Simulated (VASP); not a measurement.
# BP in VASP: a series of runs, part 2 of 2

VASP 6.6.1.

### 4 Single point, r2SCAN (strain +4.9%)

POSCAR reads:

```
BP
1.0
    0.0000000000      2.3785556859      2.3785556859
    2.3785556859      0.0000000000      2.3785556859
    2.3785556859      2.3785556859      0.0000000000
B P
1 1
Direct
    0.0000000000      0.0000000000      0.0000000000
    0.2500000000      0.2500000000      0.2500000000
```

INCAR.step1 reads:

```
PREC = Accurate
ENCUT = 520
ISMEAR = 0
SIGMA = 0.01
LREAL = F
LASPH = T
NELM = 80
NBANDS = 11
GGA = PE
ALGO = Normal
EDIFF = 1E-4
LWAVE = T
LCHARG = F
```

INCAR.step2 reads:

```
PREC = Accurate
ENCUT = 520
EDIFF = 1E-7
ISMEAR = 0
SIGMA = 0.01
LREAL = F
LASPH = T
NELM = 80
ALGO = Normal
ISIF = 2
LWAVE = F
LCHARG = F
METAGGA = R2SCAN
LMIXTAU = T
NBANDS = 11
ISTART = 1
```

KPOINTS reads:

```
regular mesh
0
Gamma
  10 10 10
```

The run is started by

```
> cat potpaw_PBE.64/B/POTCAR potpaw_PBE.64/P/POTCAR > POTCAR
> cp INCAR.step1 INCAR
> mpirun -np 1 vasp_std > vasp.out
> cp INCAR.step2 INCAR
> mpirun -np 1 vasp_std > vasp.out
```

It took 71 s on 1 thread of Intel Xeon Platinum 8259CL at 2.50GHz (Skylake/Cascade Lake), shared host; peak memory 0.16 GiB.

Results (log left out):

| Property | Result |
| --- | --- |
| Free energy | -17.0739 eV |
| Pressure | -18.8 GPa |
| Band gap on the k mesh | 1.62 eV, indirect (least direct gap 3.46 eV) |

Levels at points of the mesh, in eV from the valence-band top:
```csv
k point,band 1,band 2,band 3,band 4,band 5,band 6,band 7,band 8
"(0.00, 0.00, 0.00)",-15.01,0.00,0.00,0.00,3.46,3.46,3.46,5.85
"(0.50, 0.00, 0.00)",-12.04,-8.51,-1.67,-1.67,3.29,4.94,4.94,10.36
"(0.50, 0.50, 0.00)",-10.60,-8.39,-3.82,-3.82,1.79,2.04,11.71,11.71
```

Caveat: the cell differs from its parent crystal (strain +4.9%); the PAW data sets were made with another functional, which shifts forces and pressure a little.

### 5 Single point, PBE (shear xy strain -5.8%)

INCAR reads:

```
SYSTEM = BP
  PREC = Accurate
  ENCUT = 520
  EDIFF = 1E-6
  ISMEAR = -1
  SIGMA = 0.02
  LREAL = .False.
  LASPH = .True.
  NELM = 100
  ALGO = Normal
  ISIF = 2
  LWAVE = .False.
  LCHARG = .False.
  GGA = PE
  NBANDS = 11
```

KPOINTS reads:

```
regular mesh
0
Gamma
  10 10 10
  0 0 0
```

POSCAR reads:

```
BP
1.0
   -0.0652140721      2.2683155501      2.2683155501
    2.2683155501     -0.0652140721      2.2683155501
    2.2031014781      2.2031014781      0.0000000000
B P
1 1
Direct
   -0.0022320362     -0.0022320362      0.0022320362
    0.2522320362      0.2522320362      0.2477679638
```

Potentials or basis: VASP PAW PBE potentials, release 64 (B, P).

The run is started by

```
> cat potpaw_PBE.64/B/POTCAR potpaw_PBE.64/P/POTCAR > POTCAR
> mpirun -np 1 vasp_std > vasp.out
```

OUTCAR:

```text
SYSTEM = BP
   PREC = Accurate
   ENCUT = 520
   EDIFF = 1E-6
   ISMEAR = -1
   LREAL = .False.
   LASPH = .True.
   NELM = 100
   ISIF = 2
   GGA = PE

 ion  position               nearest neighbor table
   1  0.998  0.998  0.002-   2 1.94   2 1.94   2 1.99   2 1.99
   2  0.252  0.252  0.248-   1 1.94   1 1.94   1 1.99   1 1.99

  LATTYP: Found a body centered orthorhombic cell.
 ALAT       =     3.1156559896
 B/A-ratio  =     1.0592020592
 C/A-ratio  =     1.4560757399

[... 522 lines left out ...]
 [... further k-points ...]

------------------------ aborting loop because EDIFF is reached ----------------------------------------

  FORCE on cell =-STRESS in cart. coord.  units (eV):
  Direction    XX          YY          ZZ          XY          YZ          ZX
  --------------------------------------------------------------------------------------
  -------------------------------------------------------------------------------------
  Total        0.2469077      0.2469077      0.1487584      1.5894881     -0.0000000     -0.0000000
  in kB       16.9614844     16.9614844     10.2190597    109.1909328     -0.0000000     -0.0000000
  external PRESSURE =      14.7140095 kB  Pullay stress =       0.0000000 kB

 VOLUME and BASIS-vectors are now :
 -----------------------------------------------------------------------------
  energy-cutoff  :      520.00
  volume of cell :       23.32
      direct lattice vectors                 reciprocal lattice vectors
    -0.065214072  2.268315550  2.268315550    -0.214267689  0.214267689  0.220427885
     2.268315550 -0.065214072  2.268315550     0.214267689 -0.214267689  0.220427885
     2.203101478  2.203101478  0.000000000     0.226952778  0.226952778 -0.220427885

 POSITION                                       TOTAL-FORCE (eV/Angst)
 -----------------------------------------------------------------------------------
      2.20310      2.20310      4.52651         0.000000      0.000000     -0.036653
      1.10155      1.10155      1.14428        -0.000000     -0.000000      0.036653
 -----------------------------------------------------------------------------------
    total drift:                               -0.000000     -0.000000     -0.000013

  FREE ENERGIE OF THE ION-ELECTRON SYSTEM (eV)
  ---------------------------------------------------
  free  energy   TOTEN  =       -12.8848851843 eV

  energy  without entropy=      -12.8848851841  energy(sigma->0) =      -12.88488518
```

stdout:

```text
POSCAR found type information on POSCAR B P
 POSCAR found :  2 types and       2 ions
 scaLAPACK will be used
 LDA part: xc-table for (Slater+PW92), standard interpolation
 POSCAR, INCAR and KPOINTS ok, starting setup
 FFT: planning ... GRIDC
 FFT: planning ... GRID_SOFT
 FFT: planning ... GRID
 WAVECAR not read
 entering main loop
```

It took 22 s on 1 thread of Intel Xeon Platinum 8259CL at 2.50GHz (Skylake/Cascade Lake), shared host; peak memory 0.16 GiB.

What came out:

* Free energy: -12.8849 eV
* Pressure: 1.5 GPa
* Largest force: 0.037 eV/Å
* Band gap on the k mesh: 0.63 eV, indirect (least direct gap 2.68 eV)

Forces in eV/Å, atoms in the order of the input:
```
B    0.000  0.000 -0.037
P    0.000  0.000  0.037
```

Caveat: the cell differs from its parent crystal (shear xy strain -5.8%). A k mesh can miss the band edges.

### 6 Single point, r2SCAN (shear xy strain -5.8%)

POSCAR is that of step 5.

INCAR.step1 reads:

```
SYSTEM = BP
ALGO = Normal
EDIFF = 1E-4
ENCUT = 520
GGA = PE
ISMEAR = 0
LASPH = .TRUE.
LCHARG = .FALSE.
LREAL = .FALSE.
LWAVE = .TRUE.
NBANDS = 11
NELM = 100
PREC = Accurate
SIGMA = 0.01
```

INCAR.step2 reads:

```
SYSTEM = BP
ALGO = Normal
EDIFF = 1E-7
ENCUT = 520
ISIF = 2
ISMEAR = 0
ISTART = 1
LASPH = .TRUE.
LCHARG = .TRUE.
LELF = .TRUE.
LMIXTAU = .TRUE.
LREAL = .FALSE.
LVHAR = .TRUE.
LWAVE = .FALSE.
METAGGA = R2SCAN
NBANDS = 11
NELM = 100
PREC = Accurate
SIGMA = 0.01
```

KPOINTS reads:

```
k-points
0
G
  10 10 10
  0 0 0
```

Potentials or basis: VASP PAW PBE potentials, release 64 (B, P).

The run is started by

```
> cat potpaw_PBE.64/B/POTCAR potpaw_PBE.64/P/POTCAR > POTCAR
> cp INCAR.step1 INCAR
> mpirun -np 1 vasp_std > vasp.out
> cp INCAR.step2 INCAR
> mpirun -np 1 vasp_std > vasp.out
```

OUTCAR:

```text
SYSTEM = BP
   EDIFF = 1E-7
   ENCUT = 520
   ISIF = 2
   ISMEAR = 0
   ISTART = 1
   LASPH = .TRUE.
   LREAL = .FALSE.
   METAGGA = R2SCAN
   NELM = 100
   PREC = Accurate

 ion  position               nearest neighbor table
   1  0.998  0.998  0.002-   2 1.94   2 1.94   2 1.99   2 1.99
   2  0.252  0.252  0.248-   1 1.94   1 1.94   1 1.99   1 1.99

  LATTYP: Found a body centered orthorhombic cell.
 ALAT       =     3.1156559896
 B/A-ratio  =     1.0592020592
 C/A-ratio  =     1.4560757399

  Lattice vectors:

 A1 = (   0.0652140721,  -2.2683155501,  -2.2683155501)
 A2 = (  -0.0652140720,   2.2683155502,  -2.2683155501)
 A3 = (   2.2683155501,  -0.0652140721,   2.2683155501)

Analysis of symmetry for initial positions (statically):
=====================================================================
 Subroutine PRICEL returns:
 Original cell was already a primitive cell.

 Routine SETGRP: Setting up the symmetry group for a
 body centered orthorhombic supercell.

 Subroutine GETGRP returns: Found  4 space group operations
 (whereof  4 operations were pure point group operations)
 out of a pool of  8 trial point group operations.

The static configuration has the point symmetry C_2v.

Analysis of symmetry for dynamics (positions and initial velocities):
=====================================================================
 Subroutine PRICEL returns:
 Original cell was already a primitive cell.

 Routine SETGRP: Setting up the symmetry group for a
 body centered orthorhombic supercell.

 Subroutine GETGRP returns: Found  4 space group operations
 (whereof  4 operations were pure point group operations)
 out of a pool of  8 trial point group operations.

The dynamic configuration has the point symmetry C_2v.

 Subroutine INISYM returns: Found  4 space group operations
 (whereof  4 operations are pure point group operations),
 and found     1 'primitive' translations

----------------------------------------------------------------------------------------

                                     Primitive cell

  volume of cell :      23.3228

  direct lattice vectors                    reciprocal lattice vectors
    -0.065214072  2.268315550  2.268315550    -0.214267689  0.214267689  0.220427885
     2.268315550 -0.065214072  2.268315550     0.214267689 -0.214267689  0.220427885
     2.203101478  2.203101478  0.000000000     0.226952778  0.226952778 -0.220427885

  length of vectors
     3.208545425  3.208545425  3.115655990     0.374712874  0.374712874  0.389363043

  position of ions in fractional coordinates (direct lattice)
     0.997767964  0.997767964  0.002232036
     0.252232036  0.252232036  0.247767964

  ion indices of the primitive-cell ions
   primitive index   ion index
                 1           1
                 2           2

----------------------------------------------------------------------------------------

 KPOINTS: k-points

Automatic generation of k-mesh.
 Grid dimensions read from file:
 generate k-points for:   10   10   10

 Generating k-lattice:

  Cartesian coordinates                     Fractional coordinates (reciprocal lattice)
    -0.021426769  0.021426769  0.022042789     0.100000000 -0.000000000  0.000000000
     0.021426769 -0.021426769  0.022042789    -0.000000000  0.100000000  0.000000000
     0.022695278  0.022695278 -0.022042789    -0.000000000 -0.000000000  0.100000000
[... 40 lines left out ...]
   number of dos      NEDOS =    301   number of ions     NIONS =      2
   total plane-waves  NPLWV =  13824
   dimension x,y,z NGX =    24 NGY =   24 NGZ =   24
   dimension x,y,z NGXF=    48 NGYF=   48 NGZF=   48
   ions per type =               1   1
   NGX,Y,Z   is equivalent  to a cutoff of  12.44, 12.44, 12.81 a.u.
   NGXF,Y,Z  is equivalent  to a cutoff of  24.87, 24.87, 25.61 a.u.
 SYSTEM =  BP
   PREC   = accura    normal or accurate (medium, high low for compatibility)
   ISTART =      1    job   : 0-new  1-cont  2-samecut
   ICHARG =      0    charge: 1-file 2-atom 10-const
   ISPIN  =      1    spin polarized calculation?
   LNONCOLLINEAR =      F non collinear calculations
   LSORBIT =      F    spin-orbit coupling
   LASPH  =      T    aspherical Exc in radial PAW
   ENCUT  =  520.0 eV  38.22 Ry    6.18 a.u.   5.97  5.97  5.79*2*pi/ulx,y,z
   NELM   =    100;   NELMIN=  2; NELMDL=  0     # of ELM steps
   EDIFF  = 0.1E-06   stopping-criterion for ELM
   LREAL  =      F    real-space projection
   EDIFFG = 0.1E-05   stopping-criterion for IOM
   NSW    =      0    number of steps for IOM
   IBRION =     -1    ionic relax: 0-MD 1-quasi-New 2-CG
   NFREE  =      0    steps in history (QN), initial steepest desc. (CG)
   ISIF   =      2    stress and relaxation
   ISYM   =      2    0-nonsym 1-usesym 2-fastsym
   POTIM  = 0.5000    time-step for ionic-motion
   TEBEG  =    0.0;   TEEND  =   0.0 temperature during run
   PSTRESS=    0.0 pullay stress
   NELECT =       8.0000    total number of electrons
   NUPDOWN=      -1.0000    fix difference up-down
   EMIN   =  10.00;   EMAX   =-10.00  energy-range for DOS
   EFERMI =   0.00;   METHOD = LEGACY
   ISMEAR =     0;   SIGMA  =   0.01  broadening in eV -4-tet -1-fermi 0-gaus
   EFERMI_NEDOS =   21; number of points for ismear=-14 and -15
   IALGO  =     38    algorithm
   IMIX   =      4    mixing-type and parameters
     AMIX     =   0.40;   BMIX     =  1.00
     AMIX_MAG =   1.60;   BMIX_MAG =  1.00
  volume/ion in A,a.u.               =      11.66        78.70
  Fermi-wavevector in a.u.,A,eV,Ry     =   1.145982  2.165592 17.868182  1.313274
  Thomas-Fermi vector in A             =   2.282668
   LORBIT       =      0    0 simple, 1 ext, 2 COOP (PROOUT), +10 PAW based schemes
   METAGGA = R2SCAN    functional components
   LHFCALC =     F    Hartree Fock is set to
   AEXX    =    0.0000 exact exchange contribution
   IVDW    =     0    specifies the selected vdW correction
   LEPSILON=     F    determine dielectric tensor
   LRPA    =     F    only Hartree local field effects (RPA)
 non-spin polarized calculation
 Gauss-broadening in eV      SIGMA  =   0.01
  energy-cutoff  :      520.00
  volume of cell :       23.32
 maximum number of plane-waves:       644
   NGX = 11   NGY = 11   NGZ = 11

 number of electron       7.9999999 magnetization

 Free energy of the ion-electron system (eV)
  ---------------------------------------------------
  ext. energy  EPLUGINS =         0.00000000
  ---------------------------------------------------
  free energy    TOTEN  =       -17.26359429 eV

  energy without entropy =      -17.26359429  energy(sigma->0) =      -17.26359429

 E-fermi :   7.8075     XC(G=0): -11.5091

 val. band max:        7.6770336006   @ k =   0.0000   0.0000   0.0000
 cond. band min:       8.4870964672   @ k =   0.5000   0.5000   0.0000
 fundamental gap:      0.8100628665
 Fermi energy:         7.8074564676

 k-point     1 :       0.0000    0.0000    0.0000
  band No.  band energies     occupation
      1      -8.8695      2.00000
      2       7.1829      2.00000
      3       7.3675      2.00000
      4       7.6770      2.00000
      5      10.5677      0.00000
      6      10.9115      0.00000
      7      11.5758      0.00000
      8      15.6092      0.00000
      9      19.8895      0.00000
     10      20.0503      0.00000
     11      20.1212      0.00000
[... 309 lines left out ...]
 k-point    24 :       0.4000    0.3000    0.0000
  band No.  band energies     occupation
      1      -5.7915      2.00000
      2       0.7574      2.00000
      3       2.8931      2.00000
      4       4.1859      2.00000
      5       9.4942      0.00000
      6      11.2521      0.00000
      7      17.5845      0.00000
      8      17.6636      0.00000
      9      22.4487      0.00000
     10      23.5341      0.00000
     11      25.6926      0.00000

 [... further k-points ...]

------------------------ aborting loop because EDIFF is reached ----------------------------------------

  FORCE on cell =-STRESS in cart. coord.  units (eV):
  Direction    XX          YY          ZZ          XY          YZ          ZX
  --------------------------------------------------------------------------------------
  -------------------------------------------------------------------------------------
  Total        0.0257829      0.0257829     -0.0837086      1.6597144      0.0000000      0.0000000
  in kB        1.7711760      1.7711760     -5.7504152    114.0151729      0.0000000      0.0000000
  external PRESSURE =      -0.7360210 kB  Pullay stress =       0.0000000 kB

 VOLUME and BASIS-vectors are now :
 -----------------------------------------------------------------------------
  energy-cutoff  :      520.00
  volume of cell :       23.32
      direct lattice vectors                 reciprocal lattice vectors
    -0.065214072  2.268315550  2.268315550    -0.214267689  0.214267689  0.220427885
     2.268315550 -0.065214072  2.268315550     0.214267689 -0.214267689  0.220427885
     2.203101478  2.203101478  0.000000000     0.226952778  0.226952778 -0.220427885

 POSITION                                       TOTAL-FORCE (eV/Angst)
 -----------------------------------------------------------------------------------
      2.20310      2.20310      4.52651        -0.000000     -0.000000      0.006989
      1.10155      1.10155      1.14428         0.000000      0.000000     -0.006989
 -----------------------------------------------------------------------------------
    total drift:                                0.000000      0.000000      0.000009

  FREE ENERGIE OF THE ION-ELECTRON SYSTEM (eV)
  ---------------------------------------------------
  free  energy   TOTEN  =       -17.2635942904 eV

  energy  without entropy=      -17.2635942904  energy(sigma->0) =      -17.26359429
```

Wall time 1.8 min (1 thread of AMD EPYC 9R45 (Zen 5), shared host); peak memory 0.14 GiB.

What came out:

```
Free energy            : -17.2636 eV
Pressure               : -0.1 GPa
Largest force          : 0.007 eV/Å
Band gap on the k mesh : 0.81 eV, indirect (least direct gap 2.89 eV)
```

Forces on the atoms (eV/Å):
```
B    0.000  0.000  0.007
P    0.000  0.000 -0.007
```

Levels at points of the mesh, in eV from the valence-band top:
| k point | band 1 | band 2 | band 3 | band 4 | band 5 | band 6 | band 7 | band 8 | band 9 |
| --- | --- | --- | --- | --- | --- | --- | --- | --- | --- |
| (0.00, 0.00, 0.00) | -16.55 | -0.49 | -0.31 | 0.00 | 2.89 | 3.23 | 3.90 | 7.93 | 12.21 |
| (0.50, 0.00, 0.00) | -13.29 | -9.80 | -1.99 | -1.82 | 4.17 | 4.85 | 5.18 | 10.88 | 14.24 |
| (0.50, 0.50, 0.00) | -11.41 | -9.39 | -5.08 | -4.10 | 0.81 | 2.15 | 12.59 | 13.09 | 16.12 |
| (0.00, 0.00, 0.50) | -12.79 | -9.76 | -2.38 | -2.29 | 3.43 | 4.40 | 4.84 | 10.42 | 14.90 |
| (0.50, 0.00, 0.50) | -11.36 | -9.40 | -4.61 | -4.60 | 1.27 | 1.65 | 12.55 | 12.72 | 16.28 |

Caveat: the cell differs from its parent crystal (shear xy strain -5.8%); the PAW data sets were made with another functional, which shifts forces and pressure a little.

### 7 Overview

| level | cell | smearing | gap on the mesh (eV) | pressure (GPa) | largest force (eV/Å) |
| --- | --- | --- | --- | --- | --- |
| PBE | a = 3.364 Å, angles 60.0°, 2 atoms | fermi-dirac 0.02 eV | 1.42 | -16.9 | - |
| r2SCAN | a = 3.208 Å, angles 60.0°, 2 atoms | gaussian 0.01 eV | 1.45 | -0.5 | - |
| r2SCAN | a = 3.364 Å, angles 60.0°, 2 atoms | gaussian 0.01 eV | 1.62 | -18.8 | - |
| PBE | a = 3.209, b = 3.209, c = 3.116 Å, angles 61.0, 61.0, 61.9°, 2 atoms | fermi-dirac 0.02 eV | 0.63 | 1.5 | 0.04 |
| r2SCAN | a = 3.209, b = 3.209, c = 3.116 Å, angles 61.0, 61.0, 61.9°, 2 atoms | gaussian 0.01 eV | 0.81 | -0.1 | 0.01 |

Alike in all rows: task single point; potentials or basis VASP PAW PBE potentials, release 64 (B, P); no spin polarisation; k mesh 10 × 10 × 10; cutoff (eV) 520.

Caveats: the PAW data sets were made with another functional, which shifts forces and pressure a little (some runs).

Total energies depend on the potentials used, so only differences within one code and one set of settings carry meaning.
